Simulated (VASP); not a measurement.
A run of VASP 6.6.1 is set up as follows.

INCAR

```
SYSTEM = Al16Ru15
PREC = Accurate
ENCUT = 400
EDIFF = 1E-6
ISMEAR = 1
SIGMA = 0.1
LREAL = Auto
LASPH = .True.
NELM = 120
ALGO = Normal
ISIF = 2
LWAVE = .False.
LCHARG = .False.
GGA = PE
NBANDS = 150
GGA_COMPAT = .False.
```

File KPOINTS:

```
regular mesh
0
Gamma
  1 1 1
  0 0 0
```

File POSCAR:

```
Al16Ru15
1.0
    0.0000000000      6.0068828200      6.0068828200
    6.0068828200      0.0000000000      6.0068828200
    6.0068828200      6.0068828200      0.0000000000
Al Ru
16 15
Direct
    0.0025335936      0.0042769271     -0.0139829596
    0.2506935869      0.2524602270      0.2256759522
    0.0026724344      0.0043503429      0.5068314284
    0.2507897266      0.2524964354      0.7697305971
   -0.0028721220      0.5013303223      0.0004269269
    0.2578645275      0.7374423861      0.2522424767
   -0.0211670518      0.5243574903      0.4983506570
    0.2421742763      0.7647303331      0.7464764395
    0.4997135103     -0.0012596384      0.0004613874
    0.7357832061      0.2594346430      0.2522473878
    0.5230783743     -0.0199388774      0.4984048449
    0.7630358603      0.2437935022      0.7465474414
    0.4967231906      0.4983529877      0.0132962474
    0.7484457638      0.7500066399      0.2492640601
    0.4968168332      0.4985240415      0.4911142082
    0.7484873827      0.7499793379      0.7519217763
    0.1167122817      0.1183492373      0.1320734937
    0.1800238214      0.1813116774      0.5687076146
    0.3815365754      0.3832116539      0.8673043334
    0.1193089696      0.6271216058      0.1236911094
    0.3778574625      0.8771227370      0.3711977688
    0.1195853193      0.6271758769      0.6294855607
    0.3777428440      0.8771527859      0.8735186214
    0.6253098508      0.1209567461      0.1237946573
    0.8754641397      0.3794774375      0.3712202430
    0.6254829023      0.1211825704      0.6295965168
    0.8755424665      0.3793280256      0.8734868246
    0.6255426671      0.6270809025      0.1233880404
    0.8816417198      0.8831756269      0.3675303092
    0.6167574116      0.6182377135      0.6323831534
    0.8759202831      0.8775705566      0.8731155005
```

Potentials or basis: VASP PAW PBE potentials, release 64 (Al, Ru_pv).

Run with:

```console
$ cat potpaw_PBE.64/Al/POTCAR potpaw_PBE.64/Ru_pv/POTCAR > POTCAR
$ mpirun -np 1 vasp_gam > vasp.out
```

(1) Predict the largest force.

(2) Predict the pressure.

Results:

(1) 4.751 eV/Å.

(2) -4.0 GPa.

Caveat: the k points lie up to 0.91 Å⁻¹ apart, too coarse for converged energies, forces and pressures.

The PBE single point behind this (31 atoms in its input) took 3.2 min on one MPI rank of Intel Xeon (Emerald Rapids). The host was shared with other jobs, which can slow a run.
